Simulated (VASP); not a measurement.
# Te (I4/mmm) in VASP: further runs

The runs below take Te through electric field gradients, with PBE.

Everything below comes from runs of VASP 6.6.1. Logs are shortened: lines on timing, memory, paths and dates and some standing lists are left out, and cuts for length are marked.

### 1 The cell of the first run

The structure is tetragonal, space group I4/mmm (No. 139). Conventional cell: a = 3.489 Å, b = 3.489 Å, c = 4.641 Å, α = 90.00°, β = 90.00°, γ = 90.00°. Within 4.7 Å of Te (site symmetry 4/mmm) lie 14 Te at 3.39 to 4.64 Å.

### 2 Electric field gradients, PBE (z stretched by -4 % at fixed volume)

Contents of INCAR:

```
SYSTEM = Te
PREC = Accurate
ENCUT = 400
EDIFF = 1E-8
ISMEAR = -1
SIGMA = 0.05
LREAL = .False.
LASPH = .True.
NELM = 120
ALGO = Normal
ISIF = 2
LWAVE = .False.
LCHARG = .False.
GGA = PE
LEFG = .True.
NBANDS = 9
GGA_COMPAT = .False.
```

Contents of KPOINTS:

```
regular mesh
0
Gamma
  14 14 14
  0 0 0
```

Contents of POSCAR:

```
Te
1.0
    0.0000000000      2.4669224210      2.3203972479
    2.4669224210      0.0000000000      2.3203972479
    2.4669224210      2.4669224210      0.0000000000
Te
1
Direct
    0.0000000000      0.0000000000      0.0000000000
```

Potentials or basis: VASP PAW PBE potentials, release 64 (Te).

The run is started by

```console
$ cat potpaw_PBE.64/Te/POTCAR > POTCAR
$ mpirun -np 1 vasp_std > vasp.out
```

OUTCAR:

```text
SYSTEM = Te
   PREC = Accurate
   ENCUT = 400
   EDIFF = 1E-8
   ISMEAR = -1
   LREAL = .False.
   LASPH = .True.
   NELM = 120
   ISIF = 2
   GGA = PE

 ion  position               nearest neighbor table
   1  0.000  0.000  0.000-

  LATTYP: Found a body centered tetragonal cell.
 ALAT       =     3.4887551451
 C/A-ratio  =     1.3302150202

  Lattice vectors:

 A1 = (   0.0000000000,  -2.4669224210,  -2.3203972479)
 A2 = (   0.0000000000,   2.4669224210,  -2.3203972479)
 A3 = (   2.4669224210,   0.0000000000,   2.3203972479)

Analysis of symmetry for initial positions (statically):
=====================================================================
 Subroutine PRICEL returns:
 Original cell was already a primitive cell.

 Routine SETGRP: Setting up the symmetry group for a
 body centered tetragonal supercell.

 Subroutine GETGRP returns: Found 16 space group operations
 (whereof 16 operations were pure point group operations)
 out of a pool of 16 trial point group operations.

The static configuration has the point symmetry D_4h.

Analysis of symmetry for dynamics (positions and initial velocities):
=====================================================================
 Subroutine PRICEL returns:
 Original cell was already a primitive cell.

 Routine SETGRP: Setting up the symmetry group for a
 body centered tetragonal supercell.

 Subroutine GETGRP returns: Found 16 space group operations
 (whereof 16 operations were pure point group operations)
 out of a pool of 16 trial point group operations.

The dynamic configuration has the point symmetry D_4h.

 Subroutine INISYM returns: Found 16 space group operations
 (whereof 16 operations are pure point group operations),
 and found     1 'primitive' translations

----------------------------------------------------------------------------------------

                                     Primitive cell

  volume of cell :      28.2425

  direct lattice vectors                    reciprocal lattice vectors
[... 121 lines left out ...]
   NGX = 11   NGY = 11   NGZ = 11

 number of electron       6.0000000 magnetization

 Free energy of the ion-electron system (eV)
  ---------------------------------------------------
  ext. energy  EPLUGINS =         0.00000000
  ---------------------------------------------------
  free energy    TOTEN  =        -2.73401159 eV

  energy without entropy =       -2.72529468  energy(sigma->0) =       -2.72965313

 E-fermi :   7.9130     XC(G=0): -10.1236

 val. band max:        7.8993906163   @ k =   0.2143   0.0000   0.1429
 cond. band min:       7.9193308224   @ k =   0.5000   0.0714   0.1429
 fundamental gap:      0.0199402061
 Fermi energy:         7.9129605660

 k-point     1 :       0.0000    0.0000    0.0000
  band No.  band energies     occupation
      1      -5.9869      2.00000
      2      10.9302      0.00000
      3      10.9472      0.00000
      4      10.9472      0.00000
      5      17.2856      0.00000
      6      17.2856      0.00000
      7      17.6902      0.00000
      8      17.7711      0.00000
      9      18.5003      0.00000
[... 265 lines left out ...]
 k-point    24 :       0.2857    0.1429    0.0000
  band No.  band energies     occupation
      1      -4.6548      2.00000
      2       6.1124      2.00000
      3       8.8388      0.00000
      4       9.3770      0.00000
      5      14.8589      0.00000
      6      16.5797      0.00000
      7      18.9453      0.00000
      8      19.0479      0.00000
      9      21.9768      0.00000

 [... further k-points ...]

------------------------ aborting loop because EDIFF is reached ----------------------------------------

  FORCE on cell =-STRESS in cart. coord.  units (eV):
  Direction    XX          YY          ZZ          XY          YZ          ZX
  --------------------------------------------------------------------------------------
  -------------------------------------------------------------------------------------
  Total        0.0738120      0.0738120     -0.1612574      0.0000000      0.0000000     -0.0000000
  in kB        4.1872999      4.1872999     -9.1480166      0.0000000      0.0000000     -0.0000000
  external PRESSURE =      -0.2578056 kB  Pullay stress =       0.0000000 kB

 VOLUME and BASIS-vectors are now :
 -----------------------------------------------------------------------------
  energy-cutoff  :      400.00
  volume of cell :       28.24
      direct lattice vectors                 reciprocal lattice vectors
     0.000000000  2.466922421  2.320397248    -0.202681688  0.202681688  0.215480345
     2.466922421  0.000000000  2.320397248     0.202681688 -0.202681688  0.215480345
     2.466922421  2.466922421  0.000000000     0.202681688  0.202681688 -0.215480345

 POSITION                                       TOTAL-FORCE (eV/Angst)
 -----------------------------------------------------------------------------------
      0.00000      0.00000      0.00000         0.000000     -0.000000      0.000000
 -----------------------------------------------------------------------------------
    total drift:                                0.000000      0.000000     -0.000000

  FREE ENERGIE OF THE ION-ELECTRON SYSTEM (eV)
  ---------------------------------------------------
  free  energy   TOTEN  =        -2.7340115872 eV

  energy  without entropy=       -2.7252946824  energy(sigma->0) =       -2.72965313

 Electric field gradients (V/A^2)
---------------------------------------------------------------------
 ion       V_xx      V_yy      V_zz      V_xy      V_xz      V_yz
---------------------------------------------------------------------
   1     -13.120   -13.120    26.241     0.000    -0.000    -0.000
---------------------------------------------------------------------

 Electric field gradients after diagonalization (V/A^2)
 (convention: |V_zz| > |V_xx| > |V_yy|)
----------------------------------------------------------------------
 ion       V_xx      V_yy      V_zz     asymmetry (V_yy - V_xx)/ V_zz
----------------------------------------------------------------------
   1     -13.120   -13.120    26.241       0.000
----------------------------------------------------------------------

           NMR quadrupolar parameters

 Cq : quadrupolar parameter    Cq=e*Q*V_zz/h
 eta: asymmetry parameters     (V_yy - V_xx)/ V_zz
 Q  : nuclear electric quadrupole moment in mb (millibarn)
----------------------------------------------------------------------
 ion       Cq(MHz)       eta       Q (mb)
----------------------------------------------------------------------
   1       0.063       0.000       1.000
----------------------------------------------------------------------
```

OSZICAR:

```text
N       E                     dE             d eps       ncg     rms          rms(c)
DAV:   1     0.791956958521E+01    0.79196E+01   -0.19824E+03  4432   0.402E+02
DAV:   2    -0.250380689932E+01   -0.10423E+02   -0.10107E+02  5995   0.607E+01
DAV:   3    -0.273631196897E+01   -0.23251E+00   -0.23064E+00  5516   0.868E+00
DAV:   4    -0.273736120191E+01   -0.10492E-02   -0.10490E-02  6178   0.709E-01
DAV:   5    -0.273736483638E+01   -0.36345E-05   -0.36348E-05  5589   0.338E-02    0.641E+00
DAV:   6    -0.273477261143E+01    0.25922E-02   -0.31172E-03  5004   0.281E-01    0.395E+00
DAV:   7    -0.273403994279E+01    0.73267E-03   -0.68304E-03  4789   0.414E-01    0.219E-01
DAV:   8    -0.273401426959E+01    0.25673E-04   -0.22183E-04  4859   0.873E-02    0.491E-02
DAV:   9    -0.273401316236E+01    0.11072E-05   -0.39248E-06  6440   0.146E-02    0.626E-03
DAV:  10    -0.273401168251E+01    0.14798E-05   -0.71645E-07  5055   0.388E-03    0.706E-03
DAV:  11    -0.273401155045E+01    0.13205E-06   -0.45730E-08  4947   0.124E-03    0.634E-04
DAV:  12    -0.273401158389E+01   -0.33431E-07   -0.16128E-09  3031   0.244E-04    0.366E-04
DAV:  13    -0.273401158718E+01   -0.32917E-08   -0.31265E-10  2584   0.119E-04
   1 F= -.27340116E+01 E0= -.27296531E+01  d E =-.871690E-02
```

Wall time 38 s (1 thread of AMD EPYC 7R43 (Zen 3), shared host); peak memory 0.13 GiB.

What came out:

```yaml
Free_energy: -2.7340 eV
Pressure: 0.0 GPa
Band_gap_on_the_k_mesh: zero (bands 3 and 4 overlap by 5.33 eV)
Largest_electric_field_gradient_by_atom: Te +26.2 V/Å²
```

Electric field gradients, principal values (V/Å²):
```csv
atom,least,middle,greatest (by size)
1 Te,-13.120,-13.120,26.241
```

Caveat: without QUAD_EFG the Cq values of the log hold for a quadrupole moment of 1 mb, not for the nuclei; spin-orbit coupling is left out, which moves the levels of the heavy elements.

### 3 Electric field gradients, PBE (z stretched by -4 % at fixed volume)

Contents of INCAR:

```
  PREC = Accurate
  ENCUT = 400
  EDIFF = 1E-8
  ISMEAR = -1
  SIGMA = 0.05
  LREAL = False
  LASPH = True
  NELM = 120
  ALGO = Normal
  ISIF = 2
  LWAVE = False
  LCHARG = False
  GGA = PE
  LEFG = True
  NBANDS = 9
  GGA_COMPAT = False
```

Contents of KPOINTS:

```
regular mesh
0
Gamma
  14 14 14
```

POSCAR is that of step 2.

Potentials or basis: VASP PAW PBE potentials, release 64 (Te).

The run is started by

```console
$ cat potpaw_PBE.64/Te/POTCAR > POTCAR
$ mpirun -np 1 vasp_std > vasp.out
```

OUTCAR:

```text
PREC = Accurate
   ENCUT = 400
   EDIFF = 1E-8
   ISMEAR = -1
   LREAL = False
   LASPH = True
   NELM = 120
   ISIF = 2
   GGA = PE

 ion  position               nearest neighbor table
   1  0.000  0.000  0.000-

  LATTYP: Found a body centered tetragonal cell.
 ALAT       =     3.4887551451
 C/A-ratio  =     1.3302150202

  Lattice vectors:

 A1 = (   0.0000000000,  -2.4669224210,  -2.3203972479)
 A2 = (   0.0000000000,   2.4669224210,  -2.3203972479)
 A3 = (   2.4669224210,   0.0000000000,   2.3203972479)

Analysis of symmetry for initial positions (statically):
=====================================================================
 Subroutine PRICEL returns:
 Original cell was already a primitive cell.

 Routine SETGRP: Setting up the symmetry group for a
 body centered tetragonal supercell.

 Subroutine GETGRP returns: Found 16 space group operations
 (whereof 16 operations were pure point group operations)
 out of a pool of 16 trial point group operations.

The static configuration has the point symmetry D_4h.

Analysis of symmetry for dynamics (positions and initial velocities):
=====================================================================
 Subroutine PRICEL returns:
 Original cell was already a primitive cell.

 Routine SETGRP: Setting up the symmetry group for a
 body centered tetragonal supercell.

 Subroutine GETGRP returns: Found 16 space group operations
 (whereof 16 operations were pure point group operations)
 out of a pool of 16 trial point group operations.

The dynamic configuration has the point symmetry D_4h.

 Subroutine INISYM returns: Found 16 space group operations
 (whereof 16 operations are pure point group operations),
 and found     1 'primitive' translations

----------------------------------------------------------------------------------------

                                     Primitive cell

  volume of cell :      28.2425

  direct lattice vectors                    reciprocal lattice vectors
     0.000000000  2.466922421  2.320397248    -0.202681688  0.202681688  0.215480345
     2.466922421  0.000000000  2.320397248     0.202681688 -0.202681688  0.215480345
     2.466922421  2.466922421  0.000000000     0.202681688  0.202681688 -0.215480345

  length of vectors
     3.386731406  3.386731406  3.488755145     0.358596587  0.358596587  0.358596587

  position of ions in fractional coordinates (direct lattice)
     0.000000000  0.000000000  0.000000000

  ion indices of the primitive-cell ions
   primitive index   ion index
                 1           1

----------------------------------------------------------------------------------------

 KPOINTS: regular mesh

Automatic generation of k-mesh.
 Grid dimensions read from file:
 generate k-points for:   14   14   14

 Generating k-lattice:

  Cartesian coordinates                     Fractional coordinates (reciprocal lattice)
    -0.014477263  0.014477263  0.015391453     0.071428571  0.000000000  0.000000000
[... 68 lines left out ...]
   TEBEG  =    0.0;   TEEND  =   0.0 temperature during run
   PSTRESS=    0.0 pullay stress
   NELECT =       6.0000    total number of electrons
   NUPDOWN=      -1.0000    fix difference up-down
   EMIN   =  10.00;   EMAX   =-10.00  energy-range for DOS
   EFERMI =   0.00;   METHOD = LEGACY
   ISMEAR =    -1;   SIGMA  =   0.05  broadening in eV -4-tet -1-fermi 0-gaus
   EFERMI_NEDOS =   21; number of points for ismear=-14 and -15
   IALGO  =     38    algorithm
   IMIX   =      4    mixing-type and parameters
     AMIX     =   0.40;   BMIX     =  1.00
     AMIX_MAG =   1.60;   BMIX_MAG =  1.00
  volume/ion in A,a.u.               =      28.24       190.59
  Fermi-wavevector in a.u.,A,eV,Ry     =   0.976842  1.845963 12.982944  0.954219
  Thomas-Fermi vector in A             =   2.107492
   LORBIT       =      0    0 simple, 1 ext, 2 COOP (PROOUT), +10 PAW based schemes
   GGA     = PE    functional components
   LHFCALC =     F    Hartree Fock is set to
   AEXX    =    0.0000 exact exchange contribution
   IVDW    =     0    specifies the selected vdW correction
   LEPSILON=     F    determine dielectric tensor
   LRPA    =     F    only Hartree local field effects (RPA)
 non-spin polarized calculation
  energy-cutoff  :      400.00
  volume of cell :       28.24
 maximum number of plane-waves:       528
 NGX is ok and might be reduce to    24
   NGX = 11   NGY = 11   NGZ = 11

 number of electron       6.0000000 magnetization

 Free energy of the ion-electron system (eV)
  ---------------------------------------------------
  ext. energy  EPLUGINS =         0.00000000
  ---------------------------------------------------
  free energy    TOTEN  =        -2.73401159 eV

  energy without entropy =       -2.72529468  energy(sigma->0) =       -2.72965313

 E-fermi :   7.9130     XC(G=0): -10.1236

 val. band max:        7.8993906163   @ k =   0.2143   0.0000   0.1429
 cond. band min:       7.9193308224   @ k =   0.5000   0.0714   0.1429
 fundamental gap:      0.0199402061
 Fermi energy:         7.9129605660

 k-point     1 :       0.0000    0.0000    0.0000
  band No.  band energies     occupation
      1      -5.9869      2.00000
      2      10.9302      0.00000
      3      10.9472      0.00000
      4      10.9472      0.00000
      5      17.2856      0.00000
      6      17.2856      0.00000
      7      17.6902      0.00000
      8      17.7711      0.00000
      9      18.5003      0.00000
[... 265 lines left out ...]
 k-point    24 :       0.2857    0.1429    0.0000
  band No.  band energies     occupation
      1      -4.6548      2.00000
      2       6.1124      2.00000
      3       8.8388      0.00000
      4       9.3770      0.00000
      5      14.8589      0.00000
      6      16.5797      0.00000
      7      18.9453      0.00000
      8      19.0479      0.00000
      9      21.9768      0.00000

 [... further k-points ...]

------------------------ aborting loop because EDIFF is reached ----------------------------------------

  FORCE on cell =-STRESS in cart. coord.  units (eV):
  Direction    XX          YY          ZZ          XY          YZ          ZX
  --------------------------------------------------------------------------------------
  -------------------------------------------------------------------------------------
  Total        0.0738120      0.0738120     -0.1612574      0.0000000      0.0000000     -0.0000000
  in kB        4.1872999      4.1872999     -9.1480166      0.0000000      0.0000000     -0.0000000
  external PRESSURE =      -0.2578056 kB  Pullay stress =       0.0000000 kB

 VOLUME and BASIS-vectors are now :
 -----------------------------------------------------------------------------
  energy-cutoff  :      400.00
  volume of cell :       28.24
      direct lattice vectors                 reciprocal lattice vectors
     0.000000000  2.466922421  2.320397248    -0.202681688  0.202681688  0.215480345
     2.466922421  0.000000000  2.320397248     0.202681688 -0.202681688  0.215480345
     2.466922421  2.466922421  0.000000000     0.202681688  0.202681688 -0.215480345

 POSITION                                       TOTAL-FORCE (eV/Angst)
 -----------------------------------------------------------------------------------
      0.00000      0.00000      0.00000         0.000000     -0.000000      0.000000
 -----------------------------------------------------------------------------------
    total drift:                                0.000000      0.000000     -0.000000

  FREE ENERGIE OF THE ION-ELECTRON SYSTEM (eV)
  ---------------------------------------------------
  free  energy   TOTEN  =        -2.7340115872 eV

  energy  without entropy=       -2.7252946824  energy(sigma->0) =       -2.72965313

 Electric field gradients (V/A^2)
---------------------------------------------------------------------
 ion       V_xx      V_yy      V_zz      V_xy      V_xz      V_yz
---------------------------------------------------------------------
   1     -13.120   -13.120    26.241     0.000    -0.000    -0.000
---------------------------------------------------------------------

 Electric field gradients after diagonalization (V/A^2)
 (convention: |V_zz| > |V_xx| > |V_yy|)
----------------------------------------------------------------------
 ion       V_xx      V_yy      V_zz     asymmetry (V_yy - V_xx)/ V_zz
----------------------------------------------------------------------
   1     -13.120   -13.120    26.241       0.000
----------------------------------------------------------------------

           NMR quadrupolar parameters

 Cq : quadrupolar parameter    Cq=e*Q*V_zz/h
 eta: asymmetry parameters     (V_yy - V_xx)/ V_zz
 Q  : nuclear electric quadrupole moment in mb (millibarn)
----------------------------------------------------------------------
 ion       Cq(MHz)       eta       Q (mb)
----------------------------------------------------------------------
   1       0.063       0.000       1.000
----------------------------------------------------------------------
```

stdout:

```text
POSCAR found type information on POSCAR Te
 POSCAR found :  1 types and       1 ions
 scaLAPACK will be used
 LDA part: xc-table for (Slater+PW92), standard interpolation
 POSCAR, INCAR and KPOINTS ok, starting setup
 FFT: planning ... GRIDC
 FFT: planning ... GRID_SOFT
 FFT: planning ... GRID
 WAVECAR not read
 entering main loop
ion   1
```

Run time: 51 s. Hardware: 1 thread of AMD EPYC 7R43 (Zen 3), shared host; peak memory 0.13 GiB.

What came out:

| Property | Result |
| --- | --- |
| Free energy | -2.7340 eV |
| Pressure | 0.0 GPa |
| Band gap on the k mesh | zero (bands 3 and 4 overlap by 5.33 eV) |
| Largest electric field gradient by atom | Te +26.2 V/Å² |

Electric field gradients, principal values (V/Å²):
```csv
atom,least,middle,greatest (by size)
1 Te,-13.120,-13.120,26.241
```

Caveat: without QUAD_EFG the Cq values of the log hold for a quadrupole moment of 1 mb, not for the nuclei; spin-orbit coupling is left out, which moves the levels of the heavy elements.
